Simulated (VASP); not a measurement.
Runs of VASP 6.6.1 on Si. The structure is that of space group Fd-3m (No. 227), or close to it. The cells are those of the table. 

```tsv
task	cell	cutoff (eV)	gap on the mesh (eV)	pressure (GPa)
electric field gradients	a = 3.879, b = 3.879, c = 3.840 Å, angles 60.3, 60.3, 59.3°, 2 atoms	400	0.40	-3.2
electric field gradients	a = 3.821, b = 3.821, c = 3.840 Å, angles 59.8, 59.8, 60.3°, 2 atoms	400	0.35	(b)
single point	a = 3.879, b = 3.879, c = 3.917 Å, angles 59.7, 59.7, 60.7°, 2 atoms	500	0.33	-4.8
electric field gradients	a = 3.860, b = 3.860, c = 3.840 Å, angles 60.2, 60.2, 59.7°, 2 atoms	400	0.43	(a)
electric field gradients	a = 3.879, b = 3.879, c = 3.917 Å, angles 59.7, 59.7, 60.7°, 2 atoms	400	0.33	-4.8
```

Alike in all rows: level LDA; potentials or basis VASP PAW LDA potentials, release 64 (Si); no spin polarisation; k mesh 12 × 12 × 12; smearing fermi-dirac 0.08 eV.

Task: Fill in the values left out.

Result: (a) -2.3; (b) -0.5.

Caveats: the cell stands under tension (at least some runs).

A k mesh can miss the band edges.

Time and hardware: 5 timed runs behind this (inputs of 2 atoms) needed 36 to 42 s of wall time each (median 40 s), on one MPI rank of Intel Xeon 8481C. Among them: LDA single point, 40 s. Launch command: `mpirun -np 1 vasp_std > vasp.out`. The hosts were shared with other jobs, which can slow a run.
